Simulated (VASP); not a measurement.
# Ti (P6_3/mmc) in VASP: notebook, part 2 of 3

VASP 6.6.1.

## (3) Elastic constants, PBE

INCAR reads:

```
  ALGO = Normal
  EDIFF = 1E-8
  ENCUT = 600
  GGA = PE
  IBRION = 6
  ISIF = 3
  ISMEAR = -1
  LASPH = T
  LCHARG = F
  LREAL = F
  LWAVE = F
  NELM = 60
  NFREE = 2
  NSW = 1
  POTIM = 0.015
  PREC = Accurate
  SIGMA = 0.05
```

KPOINTS reads:

```
k-points
0
Gamma
  7 7 5
```

POSCAR reads:

```
Ti
1.0
    2.9500000000      0.0000000000      0.0000000000
   -1.4750000000      2.5547749412      0.0000000000
    0.0000000000      0.0000000000      4.6800000000
Ti
2
Direct
    0.6666666667      0.3333333333      0.7500000000
    0.3333333333      0.6666666667      0.2500000000
```

Potentials or basis: VASP PAW PBE potentials, release 64 (Ti_sv).

Launch:

```
$ cat potpaw_PBE.64/Ti_sv/POTCAR > POTCAR
$ mpirun -np 1 vasp_std > vasp.out
```

OUTCAR:

```text
EDIFF = 1E-8
   ENCUT = 600
   GGA = PE
   IBRION = 6
   ISIF = 3
   ISMEAR = -1
   LASPH = T
   LREAL = F
   NELM = 60
   NFREE = 2
   NSW = 1
   POTIM = 0.015
   PREC = Accurate

 ion  position               nearest neighbor table
   1  0.667  0.333  0.750-   2 2.89   2 2.89   2 2.89   2 2.89   2 2.89   2 2.89
   2  0.333  0.667  0.250-   1 2.89   1 2.89   1 2.89   1 2.89   1 2.89   1 2.89

  LATTYP: Found a hexagonal cell.
 ALAT       =     2.9500000000
 C/A-ratio  =     1.5864406780

  Lattice vectors:

 A1 = (   2.9500000000,   0.0000000000,   0.0000000000)
 A2 = (  -1.4750000000,   2.5547749412,   0.0000000000)
 A3 = (   0.0000000000,   0.0000000000,   4.6800000000)

Analysis of symmetry for initial positions (statically):
=====================================================================
 Subroutine PRICEL returns:
 Original cell was already a primitive cell.

 Routine SETGRP: Setting up the symmetry group for a
 hexagonal supercell.

 Subroutine GETGRP returns: Found 24 space group operations
 (whereof 12 operations were pure point group operations)
 out of a pool of 24 trial point group operations.

The static configuration has the point symmetry D_3d.
 The point group associated with its full space group is D_6h.

Analysis of symmetry for dynamics (positions and initial velocities):
=====================================================================
 Subroutine PRICEL returns:
 Original cell was already a primitive cell.

 Routine SETGRP: Setting up the symmetry group for a
 hexagonal supercell.

 Subroutine GETGRP returns: Found 24 space group operations
 (whereof 12 operations were pure point group operations)
 out of a pool of 24 trial point group operations.

The dynamic configuration has the point symmetry D_3d.
 The point group associated with its full space group is D_6h.

 Subroutine INISYM returns: Found 24 space group operations
 (whereof 12 operations are pure point group operations),
 and found     1 'primitive' translations

----------------------------------------------------------------------------------------

                                     Primitive cell

  volume of cell :      35.2712

  direct lattice vectors                    reciprocal lattice vectors
     2.950000000  0.000000000  0.000000000     0.338983051  0.195711956  0.000000000
    -1.475000000  2.554774941  0.000000000     0.000000000  0.391423911  0.000000000
     0.000000000  0.000000000  4.680000000     0.000000000  0.000000000  0.213675214

  length of vectors
[... 310 lines left out ...]
--------------------------------------- Ionic step       17  -------------------------------------------

 number of electron      23.9999998 magnetization

 Free energy of the ion-electron system (eV)
  ---------------------------------------------------
  ext. energy  EPLUGINS =         0.00000000
  ---------------------------------------------------
  free energy    TOTEN  =       -15.67188704 eV

  energy without entropy =      -15.65002703  energy(sigma->0) =      -15.66095703

 E-fermi :   8.2092     XC(G=0): -11.4270

 val. band max:        8.1361706099   @ k =   0.2857   0.2857   0.4000
 cond. band min:       8.2315528282   @ k =   0.1429   0.0000   0.4000
 fundamental gap:      0.0953822182
 Fermi energy:         8.2092441832

 k-point     1 :       0.0000    0.0000    0.0000
  band No.  band energies     occupation
      1     -48.7233      2.00000
      2     -48.5955      2.00000
      3     -25.2902      2.00000
      4     -24.6803      2.00000
      5     -24.6803      2.00000
      6     -24.6190      2.00000
[... 433 lines left out ...]
      3     -25.1220      2.00000
      4     -25.1080      2.00000
      5     -24.9351      2.00000
      6     -24.8784      2.00000
[... 8 lines left out ...]
     15       9.5735      0.00000
     16      10.0694      0.00000

 [... further k-points ...]
[... 5 lines left out ...]
  --------------------------------------------------------------------------------------
  -------------------------------------------------------------------------------------
  Total       -0.3628622     -0.3628622     -0.2500254      0.0000000      0.0000000      0.0000000
  in kB      -16.4828286    -16.4828286    -11.3572753      0.0000000      0.0000000      0.0000000
  external PRESSURE =     -14.7743109 kB  Pullay stress =       0.0000000 kB
[... 17 lines left out ...]
  FREE ENERGIE OF THE ION-ELECTRON SYSTEM (eV)
  ---------------------------------------------------
  free  energy   TOTEN  =       -15.6718870380 eV

  energy  without entropy=      -15.6500270277  energy(sigma->0) =      -15.66095703

 INTERNAL STRAIN TENSORS FROM STRAINED CELLS
 ============================================

 INTERNAL STRAIN TENSOR FOR ION    1 for displacements in x,y,z  (eV/Angst):
          X           Y           Z          XY          YZ          ZX
  --------------------------------------------------------------------------------
  x     0.00000     0.00000    -0.00000     2.89110     0.00000     0.00000
  y     2.88855    -2.88281    -0.00000     0.00001     0.00028    -0.00035
  z     0.00000    -0.00000     0.00000    -0.00000    -0.00618    -0.00000

 INTERNAL STRAIN TENSORS FROM DISPLACED ATOMS
 ============================================

 INTERNAL STRAIN TENSOR FOR ION    1 for displacements in x,y,z  (eV/Angst):
          X           Y           Z          XY          YZ          ZX
  --------------------------------------------------------------------------------
  x     0.00000     0.00000     0.00000     2.91714     0.00000     0.00000
  y     2.91714    -2.91714     0.00000     0.00000     0.00000     0.00000
  z     0.00000    -0.00000     0.00000     0.00000    -0.00000     0.00000

 INTERNAL STRAIN TENSOR FOR ION    2 for displacements in x,y,z  (eV/Angst):
          X           Y           Z          XY          YZ          ZX
  --------------------------------------------------------------------------------
  x     0.00000     0.00000     0.00000    -2.91714     0.00000     0.00000
  y    -2.91714     2.91714     0.00000     0.00000     0.00000     0.00000
  z    -0.00000     0.00000     0.00000     0.00000     0.00000     0.00000

 Eigenvectors and eigenvalues of the dynamical matrix
 ----------------------------------------------------

   1 f  =    4.518700 THz    28.391829 2PiTHz  150.727607 cm-1    18.687833 meV
             X         Y         Z           dx          dy          dz
      1.475000  0.851592  3.510000     0.000000    0.000000    0.707107
     -0.000000  1.703183  1.170000     0.000000    0.000000   -0.707107
[... 11 lines left out ...]
   4 f  =    0.000000 THz     0.000000 2PiTHz    0.000000 cm-1     0.000000 meV
             X         Y         Z           dx          dy          dz
      1.475000  0.851592  3.510000     0.000000    0.000000    0.707107
     -0.000000  1.703183  1.170000     0.000000    0.000000    0.707107

   5 f/i=    0.000000 THz     0.000000 2PiTHz    0.000002 cm-1     0.000000 meV
             X         Y         Z           dx          dy          dz
      1.475000  0.851592  3.510000    -0.102363    0.699658   -0.000000
     -0.000000  1.703183  1.170000    -0.102363    0.699658    0.000000

   6 f/i=    0.000000 THz     0.000000 2PiTHz    0.000002 cm-1     0.000000 meV
             X         Y         Z           dx          dy          dz
      1.475000  0.851592  3.510000    -0.699658   -0.102363    0.000000
     -0.000000  1.703183  1.170000    -0.699658   -0.102363    0.000000

--------------------------------------------------------------------------------------------------------

 ELASTIC MODULI CONTR FROM IONIC RELAXATION (kBar)
 Direction    XX          YY          ZZ          XY          YZ          ZX
 --------------------------------------------------------------------------------
 XX        -258.8504    258.8504      0.0000      0.0000      0.0000      0.0000
 YY         258.8504   -258.8504      0.0000      0.0000     -0.0000      0.0000
 ZZ           0.0000      0.0000      0.0000      0.0000      0.0000      0.0000
 XY           0.0000      0.0000      0.0000   -258.8504      0.0000      0.0000
 YZ           0.0000     -0.0000      0.0000      0.0000     -0.0000      0.0000
 ZX           0.0000      0.0000      0.0000      0.0000      0.0000      0.0000
 --------------------------------------------------------------------------------

 TOTAL ELASTIC MODULI (kBar)
 Direction    XX          YY          ZZ          XY          YZ          ZX
 --------------------------------------------------------------------------------
 XX        1580.7449    855.3273    735.8831      0.0000      0.0000      0.0000
 YY         855.3273   1580.7449    735.8831      0.0000     -0.0000     -0.0000
 ZZ         735.8831    735.8831   1860.4606      0.0000      0.0000      0.0000
 XY          -0.0000     -0.0000      0.0000    362.7088      0.0000     -0.0000
 YZ          -0.0000     -0.0000      0.0000      0.0000    382.3464      0.0000
 ZX           0.0000     -0.0000      0.0000      0.0000      0.0000    382.3464
 --------------------------------------------------------------------------------
```

OSZICAR:

```text
N       E                     dE             d eps       ncg     rms          rms(c)
DAV:   1     0.267069533296E+03    0.26707E+03   -0.15095E+04   768   0.204E+03
DAV:   2     0.121679012560E+02   -0.25490E+03   -0.25370E+03   792   0.522E+02
[... 224 lines left out ...]
DAV:   5    -0.156718862763E+02    0.28004E-04   -0.34453E-04  1296   0.260E-01    0.438E-03
DAV:   6    -0.156718871708E+02   -0.89450E-06   -0.17697E-05  1248   0.507E-02    0.271E-03
DAV:   7    -0.156718870844E+02    0.86411E-07   -0.12959E-06  1360   0.154E-02    0.101E-03
DAV:   8    -0.156718870263E+02    0.58054E-07   -0.56964E-07  1312   0.107E-02    0.286E-04
DAV:   9    -0.156718870382E+02   -0.11894E-07   -0.64006E-08  1184   0.344E-03    0.124E-04
DAV:  10    -0.156718870380E+02    0.16280E-09   -0.40478E-09   616   0.118E-03
  17 F= -.15671887E+02 E0= -.15660957E+02  d E =-.218600E-01
```

Run time: 7.6 min. Hardware: 1 thread of Intel Xeon 6975P-C, shared host; peak memory 0.22 GiB.

Results:

```
Voigt bulk modulus            : 106 GPa
Highest phonon frequency at Γ : 151 cm⁻¹
```

Phonon frequencies in cm⁻¹ (negative: imaginary):
```csv
q point,frequencies
"(0.000, 0.000, 0.000)",0 0 0 130 130 151
```

Elastic tensor in Voigt notation (GPa, in the Cartesian axes of the cell as first typed):
```
156  84  72   0   0   0
 84 156  72   0   0   0
 72  72 185   0   0   0
  0   0   0  38   0   0
  0   0   0   0  38   0
  0   0   0   0   0  36
```

Clamped-ion elastic tensor (GPa):
```
182  58  72   0   0   0
 58 182  72   0   0   0
 72  72 185   0   0   0
  0   0   0  38   0   0
  0   0   0   0  38   0
  0   0   0   0   0  62
```

Note on the elastic constants: the pressures along x, y and z are −1.7, −1.7 and −1.1 GPa, from OUTCAR's first "in kB" line. That line isn't among those quoted here. VASP's IBRION = 6 tables leave the pressure out of the nine constants of the upper-left block (C11, C12, …, C33). This is a convention, and it matters only for a stressed cell: the moduli and the test of stability need the slopes of stress against strain, which include it. So each of those nine had the mean of the pressures along its two axes added, and the others, such as C44, are unchanged. For a stress that isn't hydrostatic this is approximate, and the constants may still be off by about 0.51 GPa. That makes C11 156 GPa in place of 158, and the Voigt bulk modulus 106 GPa in place of 108. The table in the OUTCAR excerpt is as VASP printed it.

Caveat: the cell is under stress, which shifts elastic constants.

(Continued in part 3 of 3.)
